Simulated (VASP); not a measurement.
# Al2O3 (R-3c) in VASP: single point with LDA

Aim: the single point of Al2O3 with LDA.

Everything below comes from runs of VASP 6.6.1. Logs are shortened: lines on timing, memory, paths and dates and some standing lists are left out, and cuts for length are marked.

**1. The cell of the first run**

Symmetry: R-3c, No. 167, trigonal system. Conventional cell: a = 4.808 Å, b = 4.808 Å, c = 13.123 Å, α = 90.00°, β = 90.00°, γ = 120.00°. Within 2.5 Å of Al (site symmetry 3) lie 6 O at 1.87 to 1.99 Å. Within 2.9 Å of O (site symmetry 2) lie 4 Al at 1.87 to 1.99 Å and 12 O at 2.55 to 2.90 Å. O (site symmetry 2) has 4 Al at 1.87 to 1.99 Å and 12 O at 2.55 to 2.90 Å within 2.9 Å.

**2. Single point, LDA**

INCAR reads:

```
SYSTEM = Al2O3
PREC = Accurate ; ENCUT = 600
EDIFF = 1E-6 ; ISMEAR = 0
SIGMA = 0.01 ; LREAL = Auto
LASPH = .TRUE. ; NELM = 120
ALGO = Normal ; ISIF = 2
LWAVE = .FALSE. ; LCHARG = .FALSE.
GGA = CA ; NBANDS = 122
GGA_COMPAT = .FALSE.
```

KPOINTS reads:

```
Automatic mesh
0
Gamma
  1 1 1
  0.25 0.25 0.25
```

POSCAR reads:

```
Al2O3
1.0
    2.4039417622      1.3879164235      4.3742070937
   -4.8078835245      2.7758328471      8.7484141875
    0.0000000000     -5.5516656942      8.7484141875
Al O
16 24
Direct
    0.6478877067      0.3239438534      0.3239438534
    0.8521122933      0.4260561466      0.4260561466
    0.1478877067      0.0739438534      0.0739438534
    0.3521122933      0.1760561466      0.1760561466
    0.6478877067      0.3239438534      0.8239438534
    0.8521122933      0.4260561466      0.9260561466
    0.1478877067      0.0739438534      0.5739438534
    0.3521122933      0.1760561466      0.6760561466
    0.6478877067      0.8239438534      0.3239438534
    0.8521122933      0.9260561466      0.4260561466
    0.1478877067      0.5739438534      0.0739438534
    0.3521122933      0.6760561466      0.1760561466
    0.6478877067      0.8239438534      0.8239438534
    0.8521122933      0.9260561466      0.9260561466
    0.1478877067      0.5739438534      0.5739438534
    0.3521122933      0.6760561466      0.6760561466
    0.4438508614      0.0280745693      0.3750000000
    0.9438508614      0.1250000000      0.2780745693
    0.0561491386      0.3750000000      0.2219254307
    0.7500000000      0.2219254307      0.0280745693
    0.2500000000      0.2780745693      0.4719254307
    0.5561491386      0.4719254307      0.1250000000
    0.4438508614      0.0280745693      0.8750000000
    0.9438508614      0.1250000000      0.7780745693
    0.0561491386      0.3750000000      0.7219254307
    0.7500000000      0.2219254307      0.5280745693
    0.2500000000      0.2780745693      0.9719254307
    0.5561491386      0.4719254307      0.6250000000
    0.4438508614      0.5280745693      0.3750000000
    0.9438508614      0.6250000000      0.2780745693
    0.0561491386      0.8750000000      0.2219254307
    0.7500000000      0.7219254307      0.0280745693
    0.2500000000      0.7780745693      0.4719254307
    0.5561491386      0.9719254307      0.1250000000
    0.4438508614      0.5280745693      0.8750000000
    0.9438508614      0.6250000000      0.7780745693
    0.0561491386      0.8750000000      0.7219254307
    0.7500000000      0.7219254307      0.5280745693
    0.2500000000      0.7780745693      0.9719254307
    0.5561491386      0.9719254307      0.6250000000
```

Potentials or basis: VASP PAW LDA potentials, release 64 (Al, O).

Launch:

```bash
$ cat potpaw_LDA.64/Al/POTCAR potpaw_LDA.64/O/POTCAR > POTCAR
$ mpirun -np 1 vasp_std > vasp.out
```

OUTCAR:

```text
SYSTEM = Al2O3
   PREC = Accurate
   ENCUT = 600
   EDIFF = 1E-6
   ISMEAR = 0
   LREAL = Auto
   LASPH = .TRUE.
   NELM = 120
   ISIF = 2
   GGA = CA

 ion  position               nearest neighbor table
   1  0.648  0.324  0.324-  21 1.87  22 1.87  18 1.87  29 1.99  26 1.99  19 1.99   2 2.68   8 2.82
                            12 2.82   4 2.82   2 3.25   6 3.25  10 3.25
   2  0.852  0.426  0.426-  21 1.87  30 1.87  28 1.87  19 1.99  26 1.99  29 1.99   1 2.68  11 2.82
                             7 2.82  15 2.82   1 3.25   5 3.25   9 3.25
   3  0.148  0.074  0.074-  20 1.87  31 1.87  23 1.87  18 1.99  27 1.99  34 1.99   4 2.68  10 2.82
                             6 2.82  14 2.82   4 3.25   8 3.25  12 3.25
   4  0.352  0.176  0.176-  20 1.87  17 1.87  19 1.87  34 1.99  27 1.99  18 1.99   3 2.68   5 2.82
                             9 2.82   1 2.82   3 3.25   7 3.25  11 3.25
   5  0.648  0.324  0.824-  27 1.87  28 1.87  24 1.87  35 1.99  20 1.99  25 1.99   6 2.68   4 2.82
                            16 2.82   8 2.82   6 3.25   2 3.25  14 3.25
   6  0.852  0.426  0.926-  27 1.87  36 1.87  22 1.87  25 1.99  20 1.99  35 1.99   5 2.68  15 2.82
                             3 2.82  11 2.82   5 3.25   1 3.25  13 3.25
   7  0.148  0.074  0.574-  26 1.87  37 1.87  17 1.87  24 1.99  21 1.99  40 1.99   8 2.68  14 2.82
                             2 2.82  10 2.82   8 3.25   4 3.25  16 3.25
   8  0.352  0.176  0.676-  26 1.87  23 1.87  25 1.87  40 1.99  21 1.99  24 1.99   7 2.68   1 2.82
                            13 2.82   5 2.82   7 3.25   3 3.25  15 3.25
   9  0.648  0.824  0.324-  33 1.87  34 1.87  30 1.87  17 1.99  38 1.99  31 1.99  10 2.68  16 2.82
[... 37 lines left out ...]
  39  0.250  0.778  0.972-  13 1.87  14 1.87  11 1.99  12 1.99
  40  0.556  0.972  0.625-  13 1.87  10 1.87   8 1.99   7 1.99

  LATTYP: Found a base centered monoclinic cell.
 ALAT       =    14.1357249094
 B/A-ratio  =     0.6802457681
 C/A-ratio  =     0.3664920514
 COS(beta)  =    -0.1016821369

  Lattice vectors:

 A1 = (   7.2118252867,  -1.3879164236,  -4.3742070938)
 A2 = (   2.4039417622,   6.9395821177,  -4.3742070938)
 A3 = (   2.4039417622,   1.3879164235,   4.3742070937)

Analysis of symmetry for initial positions (statically):
=====================================================================
 Subroutine PRICEL returns following result:

  LATTYP: Found a trigonal (rhomboedric) cell.
 ALAT       =     5.1806308201
 COS(alpha) =     0.5693617614

  Lattice vectors:

 A1 = (   2.4039417622,   1.3879164235,   4.3742070937)
 A2 = (  -2.4039417623,   1.3879164236,   4.3742070937)
 A3 = (   0.0000000000,  -2.7758328471,   4.3742070937)

   4 primitive cells build up your supercell.

 Routine SETGRP: Setting up the symmetry group for a
 base centered monoclinic supercell.

 Subroutine GETGRP returns: Found  4 space group operations
 (whereof  2 operations were pure point group operations)
 out of a pool of  4 trial point group operations.

The static configuration has the point symmetry S_2 .
 The point group associated with its full space group is C_2h.

Analysis of symmetry for dynamics (positions and initial velocities):
=====================================================================
 Subroutine PRICEL returns following result:

  LATTYP: Found a trigonal (rhomboedric) cell.
 ALAT       =     5.1806308201
 COS(alpha) =     0.5693617614

  Lattice vectors:

 A1 = (   2.4039417622,   1.3879164235,   4.3742070937)
 A2 = (  -2.4039417623,   1.3879164236,   4.3742070937)
 A3 = (   0.0000000000,  -2.7758328471,   4.3742070937)

   4 primitive cells build up your supercell.

 Routine SETGRP: Setting up the symmetry group for a
 base centered monoclinic supercell.

 Subroutine GETGRP returns: Found  4 space group operations
 (whereof  2 operations were pure point group operations)
 out of a pool of  4 trial point group operations.

The dynamic configuration has the point symmetry S_2 .
 The point group associated with its full space group is C_2h.

 Subroutine INISYM returns: Found  4 space group operations
 (whereof  2 operations are pure point group operations),
 and found     4 'primitive' translations

----------------------------------------------------------------------------------------

                                     Primitive cell

  volume of cell :      87.5665

[... 24 lines left out ...]
                 3           3
                 4           4
                 5          29
                 6          18
                 7          19
                 8          26
                 9          21
                10          22

----------------------------------------------------------------------------------------

 KPOINTS: Automatic mesh

Automatic generation of k-mesh.
 Grid dimensions read from file:
 generate k-points for:    1    1    1

 Generating k-lattice:

  Cartesian coordinates                     Fractional coordinates (reciprocal lattice)
     0.207991728  0.120084080  0.076204287     1.000000000  0.000000000  0.000000000
    -0.103995864  0.060042040  0.038102144     0.000000000  1.000000000 -0.000000000
    -0.000000000 -0.120084080  0.038102144    -0.000000000 -0.000000000  1.000000000

  Length of vectors
     0.251967931  0.125983966  0.125983966

  Shift w.r.t. Gamma in fractional coordinates (k-lattice)
     0.250000000  0.250000000  0.250000000

 Subroutine IBZKPT returns following result:
 ===========================================

 Found      1 irreducible k-points:

 Following reciprocal coordinates:
            Coordinates               Weight
  0.250000  0.250000  0.250000      2.000000
   k-points           NKPTS =      1   k-points in BZ     NKDIM =      1   number of bands    NBANDS=    122
   number of dos      NEDOS =    301   number of ions     NIONS =     40
   total plane-waves  NPLWV = 296352
   dimension x,y,z NGX =    42 NGY =   84 NGZ =   84
   dimension x,y,z NGXF=    84 NGYF=  168 NGZF=  168
   ions per type =              16  24
   NGX,Y,Z   is equivalent  to a cutoff of  13.48, 13.48, 13.48 a.u.
   NGXF,Y,Z  is equivalent  to a cutoff of  26.96, 26.96, 26.96 a.u.
 SYSTEM =  Al2O3
   PREC   = accura    normal or accurate (medium, high low for compatibility)
   ISTART =      0    job   : 0-new  1-cont  2-samecut
   ICHARG =      2    charge: 1-file 2-atom 10-const
   ISPIN  =      1    spin polarized calculation?
   LNONCOLLINEAR =      F non collinear calculations
   LSORBIT =      F    spin-orbit coupling
   LASPH  =      T    aspherical Exc in radial PAW
   ENCUT  =  600.0 eV  44.10 Ry    6.64 a.u.  10.35 20.69 20.69*2*pi/ulx,y,z
   NELM   =    120;   NELMIN=  2; NELMDL= -5     # of ELM steps
   EDIFF  = 0.1E-05   stopping-criterion for ELM
   LREAL  =      T    real-space projection
   EDIFFG = 0.1E-04   stopping-criterion for IOM
   NSW    =      0    number of steps for IOM
   IBRION =     -1    ionic relax: 0-MD 1-quasi-New 2-CG
   NFREE  =      0    steps in history (QN), initial steepest desc. (CG)
   ISIF   =      2    stress and relaxation
   ISYM   =      2    0-nonsym 1-usesym 2-fastsym
   POTIM  = 0.5000    time-step for ionic-motion
   TEBEG  =    0.0;   TEEND  =   0.0 temperature during run
   PSTRESS=    0.0 pullay stress
   NELECT =     192.0000    total number of electrons
   NUPDOWN=      -1.0000    fix difference up-down
   EMIN   =  10.00;   EMAX   =-10.00  energy-range for DOS
   EFERMI =   0.00;   METHOD = LEGACY
   ISMEAR =     0;   SIGMA  =   0.01  broadening in eV -4-tet -1-fermi 0-gaus
   EFERMI_NEDOS =   21; number of points for ismear=-14 and -15
   IALGO  =     38    algorithm
   IMIX   =      4    mixing-type and parameters
     AMIX     =   0.40;   BMIX     =  1.00
     AMIX_MAG =   1.60;   BMIX_MAG =  1.00
  volume/ion in A,a.u.               =       8.76        59.09
  Fermi-wavevector in a.u.,A,eV,Ry     =   1.339808  2.531870 24.423627  1.795086
  Thomas-Fermi vector in A             =   2.468171
   LORBIT       =      0    0 simple, 1 ext, 2 COOP (PROOUT), +10 PAW based schemes
   GGA     = CA    functional components
   LHFCALC =     F    Hartree Fock is set to
   AEXX    =    0.0000 exact exchange contribution
   IVDW    =     0    specifies the selected vdW correction
   LEPSILON=     F    determine dielectric tensor
   LRPA    =     F    only Hartree local field effects (RPA)
 non-spin polarized calculation
 Gauss-broadening in eV      SIGMA  =   0.01
  energy-cutoff  :      600.00
  volume of cell :      350.27
 maximum number of plane-waves:     11687
 NGX is ok and might be reduce to    42
   NGX = 21   NGY = 41   NGZ = 41

 number of electron     191.9999994 magnetization

 Free energy of the ion-electron system (eV)
  ---------------------------------------------------
  ext. energy  EPLUGINS =         0.00000000
  ---------------------------------------------------
  free energy    TOTEN  =      -331.86665451 eV

  energy without entropy =     -331.86665451  energy(sigma->0) =     -331.86665451

 E-fermi :   5.4865     XC(G=0): -12.0192

 val. band max:        5.3976053046   @ k =   0.2500   0.2500   0.2500
 cond. band min:      12.0794175053   @ k =   0.2500   0.2500   0.2500
 fundamental gap:      6.6818122006
 Fermi energy:         5.4864647785

 k-point     1 :       0.2500    0.2500    0.2500
  band No.  band energies     occupation
      1     -13.1090      2.00000
      2     -12.0630      2.00000
      3     -12.0630      2.00000
      4     -12.0090      2.00000
      5     -12.0090      2.00000
      6     -12.0001      2.00000
[... 100 lines left out ...]
    107      15.1726      0.00000
    108      15.2585      0.00000
 [bands above 108 left out]

------------------------ aborting loop because EDIFF is reached ----------------------------------------

  FORCE on cell =-STRESS in cart. coord.  units (eV):
  Direction    XX          YY          ZZ          XY          YZ          ZX
  --------------------------------------------------------------------------------------
  -------------------------------------------------------------------------------------
  Total      -25.6227258    -25.4416218    -25.2698626     -0.1568407      0.0448482      0.0776793
  in kB     -117.2028231   -116.3744216   -115.5887649     -0.7174167      0.2051435      0.3553189
  external PRESSURE =    -116.3886698 kB  Pullay stress =       0.0000000 kB

 VOLUME and BASIS-vectors are now :
 -----------------------------------------------------------------------------
  energy-cutoff  :      600.00
  volume of cell :      350.27
      direct lattice vectors                 reciprocal lattice vectors
     2.403941762  1.387916424  4.374207094     0.207991728  0.120084080  0.076204287
    -4.807883525  2.775832847  8.748414187    -0.103995864  0.060042040  0.038102144
     0.000000000 -5.551665694  8.748414187    -0.000000000 -0.120084080  0.038102144

 POSITION                                       TOTAL-FORCE (eV/Angst)
 -----------------------------------------------------------------------------------
     -0.00000     -0.00000      8.50199        -0.000568      0.000530      0.022959
      0.00000      0.00000     11.18195        -0.000175      0.000757     -0.022959
     -0.00000     -0.00000      1.94067         0.000175     -0.000757      0.022959
      0.00000      0.00000      4.62064         0.000568     -0.000530     -0.022959
     -0.00000     -2.77583     12.87619        -0.000568      0.000530      0.022959
      0.00000     -2.77583     15.55615        -0.000175      0.000757     -0.022959
[... 32 lines left out ...]
     -3.13991     -2.88902     16.40328         0.056944     -0.098630      0.000000
     -3.33595     -0.00000     16.40328        -0.097219     -0.004316      0.009455
 -----------------------------------------------------------------------------------
    total drift:                                0.000000      0.000000     -0.000000

  FREE ENERGIE OF THE ION-ELECTRON SYSTEM (eV)
  ---------------------------------------------------
  free  energy   TOTEN  =      -331.8666545120 eV

  energy  without entropy=     -331.8666545120  energy(sigma->0) =     -331.86665451
```

It took 2.5 min on 1 thread of Intel Xeon 8481C, shared host; peak memory 0.45 GiB.

What came out:

| Quantity | Value |
| --- | --- |
| Free energy | -331.8667 eV |
| Pressure | -11.6 GPa |
| Largest force | 0.114 eV/Å |
| Band gap on the k mesh | 6.68 eV |

Forces on the atoms (eV/Å):
```
Al  -0.001  0.001  0.023
Al   0.000  0.001 -0.023
Al   0.000 -0.001  0.023
Al   0.001 -0.001 -0.023
Al  -0.001  0.001  0.023
Al   0.000  0.001 -0.023
Al   0.000 -0.001  0.023
Al   0.001 -0.001 -0.023
Al  -0.001  0.001  0.023
Al   0.000  0.001 -0.023
Al   0.000 -0.001  0.023
Al   0.001 -0.001 -0.023
Al  -0.001  0.001  0.023
Al   0.000  0.001 -0.023
Al   0.000 -0.001  0.023
Al   0.001 -0.001 -0.023
O    0.097  0.004 -0.009
O    0.052  0.082 -0.009
O   -0.052 -0.082  0.009
O   -0.057  0.099  0.000
O    0.057 -0.099  0.000
O   -0.097 -0.004  0.009
O    0.097  0.004 -0.009
O    0.052  0.082 -0.009
O   -0.052 -0.082  0.009
O   -0.057  0.099  0.000
O    0.057 -0.099  0.000
O   -0.097 -0.004  0.009
O    0.097  0.004 -0.009
O    0.052  0.082 -0.009
O   -0.052 -0.082  0.009
O   -0.057  0.099  0.000
O    0.057 -0.099  0.000
O   -0.097 -0.004  0.009
O    0.097  0.004 -0.009
O    0.052  0.082 -0.009
O   -0.052 -0.082  0.009
O   -0.057  0.099  0.000
O    0.057 -0.099  0.000
O   -0.097 -0.004  0.009
```

Levels at points of the mesh, in eV from the valence-band top:
```tsv
k point	band 93	band 94	band 95	band 96	band 97	band 98	band 99	band 100
(0.25, 0.25, 0.25)	-0.26	-0.26	-0.01	0.00	6.68	9.00	9.00	9.12
```

Caveat: the k points lie up to 1.22 Å⁻¹ apart; a shifted mesh leaves out Γ, where band edges can lie. A k mesh can miss the band edges.
